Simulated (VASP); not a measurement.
BAs, 2 atoms in the cell. Symmetry: R3m, No. 160, trigonal system. Conventional cell: a = 3.416 Å, b = 3.416 Å, c = 8.269 Å, α = 90.00°, β = 90.00°, γ = 120.00°. Within 2.7 Å of B (site symmetry 3m) lie 4 As at 2.07 to 2.09 Å. Within 2.7 Å of As (site symmetry 3m) lie 4 B at 2.07 to 2.09 Å.  This cell differs from its parent crystal: epitaxial 111 strain +1.0%.

- Program: VASP 6.6.1
- Task: single point
- Functional: r2SCAN
- Potentials or basis: VASP PAW PBE potentials, release 64 (B, As)
- Cutoff: 520 eV
- k mesh: 10 × 10 × 10
- Occupations: gaussian, width 0.01 eV
- Spin: no spin polarisation
- Dipole correction: no
- Further INCAR settings: ALGO = Normal; EDIFF = 1e-06; NBANDS = 11

Potentials or basis: VASP PAW PBE potentials, release 64 (B, As).

Command:

```bash
$ cat potpaw_PBE.64/B/POTCAR potpaw_PBE.64/As/POTCAR > POTCAR
$ cp INCAR.step1 INCAR
$ mpirun -np 1 vasp_std > vasp.out
$ cp INCAR.step2 INCAR
$ mpirun -np 1 vasp_std > vasp.out
```

Hardware: 1 thread of Intel(R) Xeon(R) 6975P-C (Granite Rapids), on a shared host.

Q: How long does it take, and how much memory?

A: It took 78 s on 1 thread of Intel(R) Xeon(R) 6975P-C (Granite Rapids), with other jobs on the host, peak memory 0.18 GiB. Counts: k points 116.
